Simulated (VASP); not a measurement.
# LiBH3 (Imma) in VASP: a series of runs

The runs below take LiBH3 through single point, relaxation of cell and atoms, with PBE.

Program: VASP 6.6.1. These are calculated values, not measurements. Logs are shortened: lines on timing, memory, paths and dates and some standing lists are left out, and cuts for length are marked.

### Step 1. The cell of the first run

It takes space group Imma (No. 74, orthorhombic). Conventional cell: a = 4.848 Å, b = 6.856 Å, c = 4.848 Å, α = 90.00°, β = 90.00°, γ = 90.00°. Li (site symmetry mm2) has 12 H at 2.18 to 2.67 Å and 8 B at 2.97 Å within 3.0 Å. Within 2.3 Å of B (site symmetry 2/m) lie 6 H at 1.72 to 1.73 Å. Within 2.3 Å of H (site symmetry mm2) lie 2 B at 1.73 Å and 1 Li at 2.18 Å. H (site symmetry 2) has 2 B at 1.72 Å and 4 Li at 2.30 to 2.55 Å and 8 H at 2.42 to 2.45 Å within 2.6 Å.

### Step 2. Single point, PBE

File INCAR:

```
SYSTEM = LiBH3
  PREC = Accurate
  ENCUT = 520
  EDIFF = 1E-6
  ISMEAR = 0
  SIGMA = 0.1
  LREAL = .FALSE.
  LASPH = .TRUE.
  NELM = 100
  ALGO = Normal
  ISIF = 2
  LWAVE = .FALSE.
  LCHARG = .FALSE.
  GGA = PE
  NBANDS = 20
```

File KPOINTS:

```
regular mesh
0
G
  6 6 6
  0 0 0
```

File POSCAR:

```
LiBH3
1.0
   -2.4238784500      3.4278817800      2.4238784500
    2.4238784500     -3.4278817800      2.4238784500
    2.4238784500      3.4278817800     -2.4238784500
Li B H
2 2 6
Direct
    0.2500000000      0.5000000000      0.7500000000
    0.7500000000      0.5000000000      0.2500000000
    0.0000000000      0.0000000000      0.0000000000
    0.5000000000      0.0000000000      0.5000000000
    0.1992022400      0.9492022400      0.2500000000
    0.7246011200      0.5000000000      0.7246011200
    0.2753988800      0.0000000000      0.7753988800
    0.8007977600      0.0507977600      0.7500000000
    0.2753988800      0.5000000000      0.2753988800
    0.7246011200      0.0000000000      0.2246011200
```

Potentials or basis: VASP PAW PBE potentials, release 64 (Li_sv, B, H).

The run is started by

```
> cat potpaw_PBE.64/Li_sv/POTCAR potpaw_PBE.64/B/POTCAR potpaw_PBE.64/H/POTCAR > POTCAR
> mpirun -np 1 vasp_std > vasp.out
```

OUTCAR:

```text
SYSTEM = LiBH3
   PREC = Accurate
   ENCUT = 520
   EDIFF = 1E-6
   ISMEAR = 0
   LREAL = .FALSE.
   LASPH = .TRUE.
   NELM = 100
   ISIF = 2
   GGA = PE

 ion  position               nearest neighbor table
   1  0.250  0.500  0.750-
   2  0.750  0.500  0.250-
   3  0.000  0.000  0.000-
   4  0.500  0.000  0.500-
   5  0.199  0.949  0.250-
   6  0.725  0.500  0.725-
   7  0.275  0.000  0.775-
   8  0.801  0.051  0.750-
   9  0.275  0.500  0.275-
  10  0.725  0.000  0.225-

  LATTYP: Found a face centered cubic cell.
 ALAT       =     6.8557635551

  Lattice vectors:

 A1 = (   0.0000000000,   0.0000000000,  -4.8477569000)
 A2 = (  -2.4238784500,   3.4278817800,  -2.4238784500)
 A3 = (   2.4238784500,   3.4278817800,  -2.4238784500)

Analysis of symmetry for initial positions (statically):
=====================================================================
 Subroutine PRICEL returns:
 Original cell was already a primitive cell.

 Routine SETGRP: Setting up the symmetry group for a
 face centered cubic supercell.

 Subroutine GETGRP returns: Found  8 space group operations
 (whereof  4 operations were pure point group operations)
 out of a pool of 48 trial point group operations.

The static configuration has the point symmetry C_2h.
 The point group associated with its full space group is D_2h.

Analysis of symmetry for dynamics (positions and initial velocities):
=====================================================================
 Subroutine PRICEL returns:
 Original cell was already a primitive cell.

 Routine SETGRP: Setting up the symmetry group for a
 face centered cubic supercell.

 Subroutine GETGRP returns: Found  8 space group operations
 (whereof  4 operations were pure point group operations)
 out of a pool of 48 trial point group operations.

The dynamic configuration has the point symmetry C_2h.
 The point group associated with its full space group is D_2h.

 Subroutine INISYM returns: Found  8 space group operations
 (whereof  4 operations are pure point group operations),
 and found     1 'primitive' translations

----------------------------------------------------------------------------------------
[... 107 lines left out ...]
   ENCUT  =  520.0 eV  38.22 Ry    6.18 a.u.   9.01  9.01  9.01*2*pi/ulx,y,z
   NELM   =    100;   NELMIN=  2; NELMDL= -5     # of ELM steps
   EDIFF  = 0.1E-05   stopping-criterion for ELM
   LREAL  =      F    real-space projection
   EDIFFG = 0.1E-04   stopping-criterion for IOM
   NSW    =      0    number of steps for IOM
   IBRION =     -1    ionic relax: 0-MD 1-quasi-New 2-CG
   NFREE  =      0    steps in history (QN), initial steepest desc. (CG)
   ISIF   =      2    stress and relaxation
   ISYM   =      2    0-nonsym 1-usesym 2-fastsym
   POTIM  = 0.5000    time-step for ionic-motion
   TEBEG  =    0.0;   TEEND  =   0.0 temperature during run
   PSTRESS=    0.0 pullay stress
   NELECT =      18.0000    total number of electrons
   NUPDOWN=      -1.0000    fix difference up-down
   EMIN   =  10.00;   EMAX   =-10.00  energy-range for DOS
   EFERMI =   0.00;   METHOD = LEGACY
   ISMEAR =     0;   SIGMA  =   0.10  broadening in eV -4-tet -1-fermi 0-gaus
   EFERMI_NEDOS =   21; number of points for ismear=-14 and -15
   IALGO  =     38    algorithm
   IMIX   =      4    mixing-type and parameters
     AMIX     =   0.40;   BMIX     =  1.00
     AMIX_MAG =   1.60;   BMIX_MAG =  1.00
  volume/ion in A,a.u.               =       8.06        54.36
  Fermi-wavevector in a.u.,A,eV,Ry     =   0.993413  1.877278 13.427173  0.986869
  Thomas-Fermi vector in A             =   2.125293
   LORBIT       =      0    0 simple, 1 ext, 2 COOP (PROOUT), +10 PAW based schemes
   GGA     = PE    functional components
   LHFCALC =     F    Hartree Fock is set to
   AEXX    =    0.0000 exact exchange contribution
   IVDW    =     0    specifies the selected vdW correction
   LEPSILON=     F    determine dielectric tensor
   LRPA    =     F    only Hartree local field effects (RPA)
 non-spin polarized calculation
 Gauss-broadening in eV      SIGMA  =   0.10
  energy-cutoff  :      520.00
  volume of cell :       80.56
 maximum number of plane-waves:      2200
   NGX = 17   NGY = 17   NGZ = 17

 number of electron      17.9999981 magnetization

 Free energy of the ion-electron system (eV)
  ---------------------------------------------------
  ext. energy  EPLUGINS =         0.00000000
  ---------------------------------------------------
  free energy    TOTEN  =       -33.36422473 eV

  energy without entropy =      -33.35479478  energy(sigma->0) =      -33.35950976

 E-fermi :   2.1981     XC(G=0):  -8.6951

 val. band max:        2.1779354127   @ k =  -0.1667   0.1667   0.0000
 cond. band min:       2.2752568440   @ k =   0.1667   0.1667   0.0000
 fundamental gap:      0.0973214314
 Fermi energy:         2.1980933338

 k-point     1 :       0.0000    0.0000    0.0000
  band No.  band energies     occupation
      1     -45.5642      2.00000
      2     -45.5597      2.00000
      3      -8.9958      2.00000
      4      -3.2789      2.00000
      5      -3.2244      2.00000
      6      -3.1923      2.00000
[... 541 lines left out ...]
     19      10.7135      0.00000
     20      10.8200      0.00000

 [... further k-points ...]
[... 5 lines left out ...]
  --------------------------------------------------------------------------------------
  -------------------------------------------------------------------------------------
  Total       -8.0485652     -8.0633276     -8.3054095      0.0000000     -0.0000000      0.0000000
  in kB     -160.0742763   -160.3678780   -165.1825355      0.0000000     -0.0000000      0.0000000
  external PRESSURE =    -161.8748966 kB  Pullay stress =       0.0000000 kB

 VOLUME and BASIS-vectors are now :
 -----------------------------------------------------------------------------
  energy-cutoff  :      520.00
  volume of cell :       80.56
      direct lattice vectors                 reciprocal lattice vectors
    -2.423878450  3.427881780  2.423878450     0.000000000  0.145862673  0.206280971
     2.423878450 -3.427881780  2.423878450     0.206280971  0.000000000  0.206280971
     2.423878450  3.427881780 -2.423878450     0.206280971  0.145862673  0.000000000

 POSITION                                       TOTAL-FORCE (eV/Angst)
 -----------------------------------------------------------------------------------
      2.42388      1.71394      0.00000        -0.000000      0.000000      0.016600
      0.00000      1.71394      2.42388        -0.000000     -0.000000     -0.016600
      0.00000      0.00000      0.00000        -0.000000      0.000000      0.000000
      0.00000      3.42788      0.00000        -0.000000     -0.000000      0.000000
      2.42388     -1.71394      2.17762        -0.000000     -0.000000      0.316510
      1.21194      3.25375      1.21194        -0.000000      0.217885      0.000000
      1.21194      3.60201     -1.21194        -0.000000     -0.217885      0.000000
      0.00000      5.14182      0.24626         0.000000      0.000000     -0.316510
      1.21194      0.17413      1.21194        -0.000000     -0.217885      0.000000
     -1.21194      3.25375      1.21194        -0.000000      0.217885      0.000000
 -----------------------------------------------------------------------------------
    total drift:                                0.000000      0.000000      0.000000

  FREE ENERGIE OF THE ION-ELECTRON SYSTEM (eV)
  ---------------------------------------------------
  free  energy   TOTEN  =       -33.3642247314 eV

  energy  without entropy=      -33.3547947831  energy(sigma->0) =      -33.35950976
```

OSZICAR:

```text
N       E                     dE             d eps       ncg     rms          rms(c)
DAV:   1     0.398543870887E+02    0.39854E+02   -0.73589E+03  1840   0.856E+02
DAV:   2    -0.257679977626E+02   -0.65622E+02   -0.62518E+02  2264   0.178E+02
DAV:   3    -0.337678609946E+02   -0.79999E+01   -0.79136E+01  3508   0.385E+01
DAV:   4    -0.339113898255E+02   -0.14353E+00   -0.14330E+00  2468   0.662E+00
DAV:   5    -0.339147423916E+02   -0.33526E-02   -0.33523E-02  2628   0.850E-01    0.426E+00
DAV:   6    -0.335363283212E+02    0.37841E+00   -0.10112E-01  2616   0.158E+00    0.242E+00
DAV:   7    -0.333581427769E+02    0.17819E+00   -0.24321E-01  2788   0.246E+00    0.337E-01
DAV:   8    -0.333641667632E+02   -0.60240E-02   -0.36443E-02  2376   0.104E+00    0.789E-02
DAV:   9    -0.333642114277E+02   -0.44665E-04   -0.99506E-04  2688   0.195E-01    0.478E-02
DAV:  10    -0.333642248048E+02   -0.13377E-04   -0.13248E-04  2308   0.637E-02    0.148E-02
DAV:  11    -0.333642247314E+02    0.73391E-07   -0.89197E-06  2596   0.169E-02
   1 F= -.33364225E+02 E0= -.33359510E+02  d E =-.942995E-02
```

It took 47 s on 1 thread of Intel Xeon Platinum 8488C (Sapphire Rapids), shared host; peak memory 0.23 GiB.

What came out:

```
Free energy            : -33.3642 eV
Largest force          : 0.317 eV/Å
Band gap on the k mesh : zero (bands 9 and 10 overlap by 2.97 eV)
```

Forces in eV/Å, atoms in the order of the input:
```
Li   0.000  0.000  0.017
Li   0.000  0.000 -0.017
B    0.000  0.000  0.000
B    0.000  0.000  0.000
H    0.000  0.000  0.317
H    0.000  0.218  0.000
H    0.000 -0.218  0.000
H    0.000  0.000 -0.317
H    0.000 -0.218  0.000
H    0.000  0.218  0.000
```

Levels at points of the mesh, in eV from the Fermi level:
```
           k point  band 7  band 8  band 9  band 10  band 11  band 12
(0.00, 0.00, 0.00)   -4.76   -1.60   -1.41     0.25     0.28     0.32
(0.50, 0.00, 0.00)   -4.38   -4.36   -1.63    -1.62     4.42     4.59
(0.50, 0.50, 0.00)   -4.42   -4.42   -1.60    -1.60     4.55     4.55
(0.00, 0.50, 0.00)   -6.26   -1.08    1.18     1.19     1.82     2.44
(0.50, 0.50, 0.50)   -6.28   -0.72    1.20     1.23     1.84     1.97
```

Caveat: the cutoff is under 1.25 times the usual one of these potentials, so pressure, stress and relaxed cells hold a basis-set (Pulay) error.

### Step 3. Relaxation of cell and atoms, PBE

File INCAR:

```
SYSTEM = LiBH3
PREC = Accurate
ENCUT = 600
EDIFF = 1E-6
ISMEAR = 0
SIGMA = 0.1
LREAL = .FALSE.
LASPH = .TRUE.
NELM = 100
ALGO = Normal
ISIF = 3
LWAVE = .FALSE.
LCHARG = .FALSE.
GGA = PE
IBRION = 2
NSW = 90
EDIFFG = -0.04
```

File KPOINTS:

```
Automatic mesh
0
G
  6 6 6
  0 0 0
```

POSCAR is that of step 2.

Potentials or basis: VASP PAW PBE potentials, release 64 (Li_sv, B, H).

The run is started by

```
> cat potpaw_PBE.64/Li_sv/POTCAR potpaw_PBE.64/B/POTCAR potpaw_PBE.64/H/POTCAR > POTCAR
> mpirun -np 1 vasp_std > vasp.out
```

OUTCAR:

```text
SYSTEM = LiBH3
   PREC = Accurate
   ENCUT = 600
   EDIFF = 1E-6
   ISMEAR = 0
   LREAL = .FALSE.
   LASPH = .TRUE.
   NELM = 100
   ISIF = 3
   GGA = PE
   IBRION = 2
   NSW = 90
   EDIFFG = -0.04

 ion  position               nearest neighbor table
   1  0.250  0.500  0.750-
   2  0.750  0.500  0.250-
   3  0.000  0.000  0.000-
   4  0.500  0.000  0.500-
   5  0.199  0.949  0.250-
   6  0.725  0.500  0.725-
   7  0.275  0.000  0.775-
   8  0.801  0.051  0.750-
   9  0.275  0.500  0.275-
  10  0.725  0.000  0.225-

  LATTYP: Found a face centered cubic cell.
 ALAT       =     6.8557635551

  Lattice vectors:

 A1 = (   0.0000000000,   0.0000000000,  -4.8477569000)
 A2 = (  -2.4238784500,   3.4278817800,  -2.4238784500)
 A3 = (   2.4238784500,   3.4278817800,  -2.4238784500)

Analysis of symmetry for initial positions (statically):
=====================================================================
 Subroutine PRICEL returns:
 Original cell was already a primitive cell.

 Routine SETGRP: Setting up the symmetry group for a
 face centered cubic supercell.

 Subroutine GETGRP returns: Found  8 space group operations
 (whereof  4 operations were pure point group operations)
 out of a pool of 48 trial point group operations.

The static configuration has the point symmetry C_2h.
 The point group associated with its full space group is D_2h.

Analysis of symmetry for dynamics (positions and initial velocities):
[... 219 lines left out ...]
--------------------------------------- Ionic step        2  -------------------------------------------

 number of electron      17.9999997 magnetization

 E-fermi :   2.9836     XC(G=0):  -9.0992

 val. band max:        2.9570917262   @ k =   0.5000   0.1667  -0.0000
 cond. band min:       2.9858761147   @ k =   0.1667   0.0000   0.3333
 fundamental gap:      0.0287843885
 Fermi energy:         2.9835641071

 k-point     1 :       0.0000    0.0000    0.0000
  band No.  band energies     occupation
      1     -44.8089      2.00000
      2     -44.8012      2.00000
      3      -9.1182      2.00000
      4      -3.0210      2.00000
      5      -2.9823      2.00000
      6      -2.9400      2.00000
      7      -1.7505      2.00000
      8       1.2610      2.00000
      9       1.4601      2.00000
     10       3.1114      0.07055
     11       3.1368      0.03027
     12       3.1837      0.00464
     13       4.8680      0.00000
     14       4.9914      0.00000
[... 722 lines left out ...]
--------------------------------------- Ionic step        9  -------------------------------------------

 number of electron      17.9999997 magnetization

 Free energy of the ion-electron system (eV)
  ---------------------------------------------------
  ext. energy  EPLUGINS =         0.00000000
  ---------------------------------------------------
  free energy    TOTEN  =       -34.88470440 eV

  energy without entropy =      -34.87298834  energy(sigma->0) =      -34.87884637

 E-fermi :   4.4507     XC(G=0):  -9.7728

 val. band max:        4.4473855796   @ k =   0.3333  -0.1667   0.1667
 cond. band min:       4.4532187328   @ k =   0.5000   0.1667  -0.0000
 fundamental gap:      0.0058331532
 Fermi energy:         4.4506672852

 k-point     1 :       0.0000    0.0000    0.0000
  band No.  band energies     occupation
      1     -43.5877      2.00000
      2     -43.5698      2.00000
      3      -9.3107      2.00000
      4      -2.5630      2.00000
      5      -2.5579      2.00000
      6      -2.4761      2.00000
      7      -0.2190      2.00000
      8       2.8767      2.00000
      9       2.9139      2.00000
     10       4.3496      1.84708
     11       4.3841      1.65317
     12       4.4247      1.28609
     13       5.8280      0.00000
     14       5.8552      0.00000
[... 452 lines left out ...]
  FREE ENERGIE OF THE ION-ELECTRON SYSTEM (eV)
  ---------------------------------------------------
  free  energy   TOTEN  =       -34.8847043995 eV

  energy  without entropy=      -34.8729883390  energy(sigma->0) =      -34.87884637

 reached required accuracy - stopping structural energy minimisation
```

Run time: 5.2 min. Hardware: 1 thread of Intel Xeon Platinum 8488C (Sapphire Rapids), shared host; peak memory 0.27 GiB.

Results:

```
Free energy                           : -34.8847 eV
Relaxed volume                        : 5.88 Å³/atom
Relaxed cell                          : a = 4.363 Å, b = 4.363 Å, c = 4.363 Å, α = 119.63°, β = 90.20°, γ = 120.14°
Space group after relaxing (to 0.1 Å) : Pm-3m (No. 221)
Energy gained by relaxing             : 151.9 meV/atom
Ionic steps                           : 9
Pressure after relaxing               : -0.2 GPa
Largest force after relaxing          : 0.037 eV/Å
Band gap on the k mesh                : zero (bands 9 and 10 overlap by 3.10 eV)
```

Forces in eV/Å, atoms in the order of the input:
```
Li   0.000  0.000 -0.020
Li   0.000  0.000  0.020
B    0.000  0.000  0.000
B    0.000  0.000  0.000
H    0.000  0.000 -0.033
H    0.000  0.037  0.000
H    0.000 -0.037  0.000
H    0.000  0.000  0.033
H    0.000 -0.037  0.000
H    0.000  0.037  0.000
```

Stress tensor (GPa, compression positive):
```
-0.01  0.00  0.00
 0.00 -0.14  0.00
 0.00  0.00 -0.32
```

Step by step:
```csv
step,energy change (eV),largest force (eV/Å),pressure (GPa),volume (Å³)
1,0.0000,0.3169,-16.14,80.56
2,-0.8424,0.2886,-12.46,71.46
3,-1.3966,0.2409,-4.39,61.81
4,-1.4471,0.2134,1.38,57.62
5,-1.4496,0.2186,0.24,58.35
6,-1.4607,0.1915,0.23,58.39
7,-1.4873,0.1195,0.16,58.51
8,-1.5151,0.0545,-0.03,58.74
9,-1.5186,0.0366,-0.16,58.85
```

Final structure:
```
CELL_PARAMETERS angstrom
-2.19403 3.08004 2.17704
2.19403 -3.08004 2.17704
2.19403 3.08004 -2.17704
ATOMIC_POSITIONS crystal
Li 0.25389 0.50389 0.75000
Li 0.74611 0.49611 0.25000
B 0.00000 0.00000 0.00000
B 0.50000 0.00000 0.50000
H 0.24876 0.99876 0.25000
H 0.74804 0.50000 0.74804
H 0.25196 0.00000 0.75196
H 0.75124 0.00124 0.75000
H 0.25196 0.50000 0.25196
H 0.74804 0.00000 0.24804
```

Levels at points of the mesh, in eV from the Fermi level:
| k point | band 7 | band 8 | band 9 | band 10 | band 11 | band 12 |
| --- | --- | --- | --- | --- | --- | --- |
| (0.00, 0.00, 0.00) | -4.67 | -1.57 | -1.54 | -0.10 | -0.07 | -0.03 |
| (0.50, 0.00, 0.00) | -5.82 | -5.77 | -1.64 | -1.60 | 5.54 | 5.56 |
| (0.50, 0.50, 0.00) | -5.76 | -5.76 | -1.60 | -1.60 | 5.51 | 5.51 |
| (0.00, 0.50, 0.00) | -8.13 | -0.77 | 1.25 | 1.30 | 1.76 | 2.17 |
| (0.50, 0.50, 0.50) | -8.11 | -0.78 | 1.26 | 1.28 | 1.74 | 2.19 |

Caveat: the cutoff is under 1.25 times the usual one of these potentials, so pressure, stress and relaxed cells hold a basis-set (Pulay) error; the volume moved by over 15 % at a fixed basis, so the end points are rough.

The gap in the log of VASP goes by the Fermi energy; the results here count the filled bands.